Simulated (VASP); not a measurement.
# InSe in VASP: single point with PBEsol+D3(BJ)

Aim: the single point of InSe with PBEsol+D3(BJ).

Everything below comes from runs of VASP 6.6.1. Logs are shortened: lines on timing, memory, paths and dates and some standing lists are left out, and cuts for length are marked.

### Step 1. The cell of the first run

The cell holds a slab with vacuum, 4 atoms: a = 3.877 Å, b = 3.877 Å, c = 28.760 Å, α = 90.00°, β = 90.00°, γ = 120.00°.

### Step 2. Single point, PBEsol+D3(BJ)

INCAR

```
ALGO     = Normal         # electronic algorithm
DIPOL    = 0.5 0.5 0.363
EDIFF    = 1E-6           # SCF threshold, eV
ENCUT    = 400            # plane-wave cutoff, eV
GGA      = PS             # functional
GGA_COMPAT= False        
IDIPOL   = 3            
ISIF     = 2              # what is computed and relaxed
ISMEAR   = 0              # smearing method
IVDW     = 12             # dispersion correction
LASPH    = True           # aspherical terms in the spheres
LCHARG   = False          # write CHGCAR
LDIPOL   = True         
LREAL    = False          # projectors in reciprocal space
LWAVE    = False          # write WAVECAR
NBANDS   = 27             # bands
NELM     = 120            # most SCF steps
NELMDL   = -8           
PREC     = Accurate       # precision mode
SIGMA    = 0.04           # smearing width, eV
```

KPOINTS

```
k-points
0
Gamma
  12 12 1
```

POSCAR

```
InSe
1.0
    3.8774096671      0.0000000000      0.0000000000
   -1.9387048335      3.3579352726      0.0000000000
    0.0000000000      0.0000000000     28.7600000000
Se In
2 2
Direct
    0.6666666667      0.3333333333      0.2685474353
    0.6666666667      0.3333333333      0.4571200076
    0.3333333333      0.6666666667      0.3151678999
    0.3333333333      0.6666666667      0.4106729086
```

Potentials or basis: VASP PAW PBE potentials, release 64 (Se, In_d).

Launch:

```console
cat potpaw_PBE.64/Se/POTCAR potpaw_PBE.64/In_d/POTCAR > POTCAR
mpirun -np 1 vasp_std > vasp.out
```

OUTCAR:

```text
EDIFF = 1E-6
   ENCUT = 400
   GGA = PS
   ISIF = 2
   ISMEAR = 0
   IVDW = 12
   LASPH = True
   LREAL = False
   NELM = 120
   NELMDL = -8
   PREC = Accurate
 IVDW          = 12

 ion  position               nearest neighbor table
   1  0.667  0.333  0.269-   3 2.61   3 2.61   3 2.61
   2  0.667  0.333  0.457-   4 2.61   4 2.61   4 2.61
   3  0.333  0.667  0.315-   1 2.61   1 2.61   1 2.61   4 2.75
   4  0.333  0.667  0.411-   2 2.61   2 2.61   2 2.61   3 2.75

  LATTYP: Found a hexagonal cell.
 ALAT       =     3.8774096671
 C/A-ratio  =     7.4173230247

  Lattice vectors:

 A1 = (   3.8774096671,   0.0000000000,   0.0000000000)
 A2 = (  -1.9387048335,   3.3579352726,   0.0000000000)
 A3 = (   0.0000000000,   0.0000000000,  28.7600000000)

Analysis of symmetry for initial positions (statically):
=====================================================================
 Subroutine PRICEL returns:
 Original cell was already a primitive cell.

 Routine SETGRP: Setting up the symmetry group for a
 hexagonal supercell.

 Subroutine GETGRP returns: Found  6 space group operations
 (whereof  6 operations were pure point group operations)
 out of a pool of 24 trial point group operations.

The static configuration has the point symmetry C_3v.

Analysis of symmetry for dynamics (positions and initial velocities):
=====================================================================
 Subroutine PRICEL returns:
 Original cell was already a primitive cell.

 Routine SETGRP: Setting up the symmetry group for a
 hexagonal supercell.

 Subroutine GETGRP returns: Found  6 space group operations
 (whereof  6 operations were pure point group operations)
 out of a pool of 24 trial point group operations.

The dynamic configuration has the point symmetry C_3v.

 Subroutine INISYM returns: Found  6 space group operations
 (whereof  6 operations are pure point group operations),
 and found     1 'primitive' translations

----------------------------------------------------------------------------------------

                                     Primitive cell

  volume of cell :     374.4578

  direct lattice vectors                    reciprocal lattice vectors
     3.877409667  0.000000000  0.000000000     0.257904139  0.148901024  0.000000000
    -1.938704833  3.357935273  0.000000000     0.000000000  0.297802048  0.000000000
     0.000000000  0.000000000 28.760000000     0.000000000  0.000000000  0.034770515

  length of vectors
     3.877409667  3.877409667 28.760000000     0.297802048  0.297802048  0.034770515

  position of ions in fractional coordinates (direct lattice)
     0.666666667  0.333333333  0.268547435
     0.666666667  0.333333333  0.457120008
     0.333333333  0.666666667  0.315167900
     0.333333333  0.666666667  0.410672909

  ion indices of the primitive-cell ions
   primitive index   ion index
                 1           1
                 2           2
                 3           3
                 4           4

----------------------------------------------------------------------------------------

 KPOINTS: k-points

Automatic generation of k-mesh.
 Grid dimensions read from file:
 generate k-points for:   12   12    1

 Generating k-lattice:

  Cartesian coordinates                     Fractional coordinates (reciprocal lattice)
     0.021492012  0.012408419  0.000000000     0.083333333 -0.000000000  0.000000000
     0.000000000  0.024816837  0.000000000     0.000000000  0.083333333  0.000000000
     0.000000000  0.000000000  0.034770515     0.000000000  0.000000000  1.000000000

  Length of vectors
     0.024816837  0.024816837  0.034770515

  Shift w.r.t. Gamma in fractional coordinates (k-lattice)
     0.000000000  0.000000000  0.000000000

 Subroutine IBZKPT returns following result:
 ===========================================

 Found     19 irreducible k-points:

 Following reciprocal coordinates:
            Coordinates               Weight
  0.000000  0.000000  0.000000      1.000000
  0.083333 -0.000000  0.000000      6.000000
  0.166667 -0.000000  0.000000      6.000000
  0.250000 -0.000000  0.000000      6.000000
  0.333333 -0.000000  0.000000      6.000000
  0.416667 -0.000000  0.000000      6.000000
[... 11 lines left out ...]
  0.333333  0.250000  0.000000     12.000000
  0.333333  0.333333  0.000000      2.000000
   k-points           NKPTS =     19   k-points in BZ     NKDIM =     19   number of bands    NBANDS=     27
   number of dos      NEDOS =    301   number of ions     NIONS =      4
   total plane-waves  NPLWV = 150528
   dimension x,y,z NGX =    28 NGY =   28 NGZ =  192
   dimension x,y,z NGXF=    56 NGYF=   56 NGZF=  384
   ions per type =               2   2
   NGX,Y,Z   is equivalent  to a cutoff of  12.01, 12.01, 11.10 a.u.
   NGXF,Y,Z  is equivalent  to a cutoff of  24.01, 24.01, 22.20 a.u.
 SYSTEM =  unknown system
   PREC   = accura    normal or accurate (medium, high low for compatibility)
   ISTART =      0    job   : 0-new  1-cont  2-samecut
   ICHARG =      2    charge: 1-file 2-atom 10-const
   ISPIN  =      1    spin polarized calculation?
   LNONCOLLINEAR =      F non collinear calculations
   LSORBIT =      F    spin-orbit coupling
   LASPH  =      T    aspherical Exc in radial PAW
   ENCUT  =  400.0 eV  29.40 Ry    5.42 a.u.   6.32  6.32 46.90*2*pi/ulx,y,z
   NELM   =    120;   NELMIN=  2; NELMDL= -8     # of ELM steps
   EDIFF  = 0.1E-05   stopping-criterion for ELM
   LREAL  =      F    real-space projection
   EDIFFG = 0.1E-04   stopping-criterion for IOM
   NSW    =      0    number of steps for IOM
   IBRION =     -1    ionic relax: 0-MD 1-quasi-New 2-CG
   NFREE  =      0    steps in history (QN), initial steepest desc. (CG)
   ISIF   =      2    stress and relaxation
   ISYM   =      2    0-nonsym 1-usesym 2-fastsym
   POTIM  = 0.5000    time-step for ionic-motion
   TEBEG  =    0.0;   TEEND  =   0.0 temperature during run
   PSTRESS=    0.0 pullay stress
   NELECT =      38.0000    total number of electrons
   NUPDOWN=      -1.0000    fix difference up-down
   EMIN   =  10.00;   EMAX   =-10.00  energy-range for DOS
   EFERMI =   0.00;   METHOD = LEGACY
   ISMEAR =     0;   SIGMA  =   0.04  broadening in eV -4-tet -1-fermi 0-gaus
   EFERMI_NEDOS =   21; number of points for ismear=-14 and -15
   IALGO  =     38    algorithm
   IMIX   =      4    mixing-type and parameters
     AMIX     =   0.40;   BMIX     =  1.00
     AMIX_MAG =   1.60;   BMIX_MAG =  1.00
  volume/ion in A,a.u.               =      93.61       631.74
  Fermi-wavevector in a.u.,A,eV,Ry     =   0.763604  1.443003  7.933443  0.583092
  Thomas-Fermi vector in A             =   1.863323
   LORBIT       =      0    0 simple, 1 ext, 2 COOP (PROOUT), +10 PAW based schemes
   GGA     = PS    functional components
   LHFCALC =     F    Hartree Fock is set to
   AEXX    =    0.0000 exact exchange contribution
   IVDW    =    12    specifies the selected vdW correction
   LEPSILON=     F    determine dielectric tensor
   LRPA    =     F    only Hartree local field effects (RPA)
 non-spin polarized calculation
 Gauss-broadening in eV      SIGMA  =   0.04
  energy-cutoff  :      400.00
  volume of cell :      374.46
 maximum number of plane-waves:      6861
 NGX is ok and might be reduce to    28
   NGX = 13   NGY = 13   NGZ = 93

 number of electron      38.0000008 magnetization

 dipolmoment           0.000000      0.000000     -0.000818 electrons x Angstroem

 Free energy of the ion-electron system (eV)
  ---------------------------------------------------
  ext. energy  EPLUGINS =         0.00000000
  ---------------------------------------------------
  free energy    TOTEN  =       -15.49676283 eV

  energy without entropy =      -15.49676283  energy(sigma->0) =      -15.49676283

 E-fermi :  -3.0339     XC(G=0):  -3.0925

 val. band max:       -3.2711645194   @ k =   0.0000   0.0000   0.0000
 cond. band min:      -1.1641024381   @ k =   0.0000   0.0000   0.0000
 fundamental gap:      2.1070620814
 Fermi energy:        -3.0339222494

 k-point     1 :       0.0000    0.0000    0.0000
  band No.  band energies     occupation
      1     -17.1285      2.00000
      2     -16.9200      2.00000
      3     -16.9200      2.00000
      4     -16.8262      2.00000
      5     -16.8262      2.00000
      6     -16.8122      2.00000
[... 19 lines left out ...]
     26       3.0143      0.00000
     27       3.0982      0.00000

 k-point     2 :       0.0833   -0.0000    0.0000
  band No.  band energies     occupation
      1     -17.1282      2.00000
      2     -16.9593      2.00000
      3     -16.9184      2.00000
      4     -16.8695      2.00000
      5     -16.8198      2.00000
      6     -16.8155      2.00000
[... 19 lines left out ...]
     26       3.1070      0.00000
     27       3.1224      0.00000

 k-point     3 :       0.1667   -0.0000    0.0000
  band No.  band energies     occupation
      1     -17.1367      2.00000
      2     -17.0342      2.00000
      3     -16.9634      2.00000
      4     -16.9155      2.00000
      5     -16.8229      2.00000
      6     -16.8025      2.00000
[... 19 lines left out ...]
     26       2.9664      0.00000
     27       3.3620      0.00000

 k-point     4 :       0.2500   -0.0000    0.0000
  band No.  band energies     occupation
      1     -17.1868      2.00000
      2     -17.0686      2.00000
      3     -17.0581      2.00000
      4     -16.9145      2.00000
      5     -16.8329      2.00000
      6     -16.7787      2.00000
[... 19 lines left out ...]
     26       3.2529      0.00000
     27       3.7942      0.00000

 k-point     5 :       0.3333   -0.0000    0.0000
  band No.  band energies     occupation
      1     -17.2530      2.00000
      2     -17.1331      2.00000
      3     -17.0682      2.00000
      4     -16.9159      2.00000
      5     -16.8427      2.00000
      6     -16.7545      2.00000
[... 19 lines left out ...]
     26       3.7013      0.00000
     27       4.3906      0.00000

 k-point     6 :       0.4167   -0.0000    0.0000
  band No.  band energies     occupation
      1     -17.2987      2.00000
      2     -17.1800      2.00000
      3     -17.0639      2.00000
      4     -16.9178      2.00000
      5     -16.8497      2.00000
      6     -16.7370      2.00000
[... 294 lines left out ...]
      1     -17.3108      2.00000
      2     -17.1979      2.00000
      3     -17.0598      2.00000
      4     -16.9370      2.00000
      5     -16.8340      2.00000
      6     -16.7456      2.00000
[... 19 lines left out ...]
     26       4.4566      0.00000
     27       5.0230      0.00000

 k-point    17 :       0.2500    0.2500    0.0000
  band No.  band energies     occupation
      1     -17.2931      2.00000
      2     -17.1817      2.00000
      3     -17.0619      2.00000
      4     -16.9401      2.00000
      5     -16.8250      2.00000
      6     -16.7572      2.00000
[... 19 lines left out ...]
     26       4.6437      0.00000
     27       4.6518      0.00000

 k-point    18 :       0.3333    0.2500    0.0000
  band No.  band energies     occupation
      1     -17.3082      2.00000
      2     -17.1989      2.00000
      3     -17.0586      2.00000
      4     -16.9472      2.00000
      5     -16.8193      2.00000
      6     -16.7577      2.00000
[... 19 lines left out ...]
     26       4.8384      0.00000
     27       4.9329      0.00000

 k-point    19 :       0.3333    0.3333    0.0000
  band No.  band energies     occupation
      1     -17.3108      2.00000
      2     -17.2032      2.00000
      3     -17.0573      2.00000
      4     -16.9522      2.00000
      5     -16.8104      2.00000
      6     -16.7654      2.00000
[... 19 lines left out ...]
     26       5.0220      0.00000
     27       5.1430      0.00000

------------------------ aborting loop because EDIFF is reached ----------------------------------------

 vacuum level on the upper side and lower side of the slab       (xc-potential included)        -0.014        -0.003

 Edisp (eV)   -0.86209

 E8    (eV) :    -0.6060

  FORCE on cell =-STRESS in cart. coord.  units (eV):
  Direction    XX          YY          ZZ          XY          YZ          ZX
  --------------------------------------------------------------------------------------
  -------------------------------------------------------------------------------------
  Total       1.25499     1.25499     0.10306     0.00000     0.00000     0.00000
  in kB       5.36968     5.36968     0.44094     0.00000     0.00000     0.00000
  external pressure =        3.73 kB  Pullay stress =        0.00 kB

 VOLUME and BASIS-vectors are now :
 -----------------------------------------------------------------------------
  energy-cutoff  :      400.00
  volume of cell :      374.46
      direct lattice vectors                 reciprocal lattice vectors
     3.877409667  0.000000000  0.000000000     0.257904139  0.148901024  0.000000000
    -1.938704833  3.357935273  0.000000000     0.000000000  0.297802048  0.000000000
     0.000000000  0.000000000 28.760000000     0.000000000  0.000000000  0.034770515

 POSITION                                       TOTAL-FORCE (eV/Angst)
 -----------------------------------------------------------------------------------
      1.93870      1.11931      7.72342         0.000000     -0.000000     -0.024699
      1.93870      1.11931     13.14677        -0.000000     -0.000000      0.063209
     -0.00000      2.23862      9.06423         0.000000      0.000000      0.011318
     -0.00000      2.23862     11.81095        -0.000000     -0.000000     -0.049828
 -----------------------------------------------------------------------------------
    total drift:                                0.000000     -0.000000      0.001043

  FREE ENERGIE OF THE ION-ELECTRON SYSTEM (eV)
  ---------------------------------------------------
  free  energy   TOTEN  =       -16.3588540353 eV

  energy  without entropy=      -16.3588540353  energy(sigma->0) =      -16.35885404

 vacuum level on the upper side and lower side of the slab         2.792         2.803
```

It took 5.2 min on 1 thread of Intel Xeon (Emerald Rapids), shared host; peak memory 0.42 GiB.

Results:

```
Free energy                : -16.3589 eV
Largest force              : 0.063 eV/Å
Band gap on the k mesh     : 2.11 eV
Dispersion energy per atom : -0.216 eV
```

Forces on the atoms (eV/Å):
```
Se   0.000  0.000 -0.025
Se   0.000  0.000  0.063
In   0.000  0.000  0.011
In   0.000  0.000 -0.050
```

Levels at points of the mesh, in eV from the valence-band top:
```tsv
k point	band 15	band 16	band 17	band 18	band 19	band 20	band 21	band 22	band 23	band 24
(0.00, 0.00, 0.00)	-0.15	-0.08	-0.08	0.00	0.00	2.11	3.35	5.61	5.61	5.77
(0.50, 0.00, 0.00)	-2.59	-1.57	-1.27	-1.08	-0.97	2.42	2.60	4.26	4.67	5.60
```

Caveat: the PAW data sets were made with another functional, which shifts forces and pressure a little; spin-orbit coupling is left out, which moves the levels of the heavy elements.
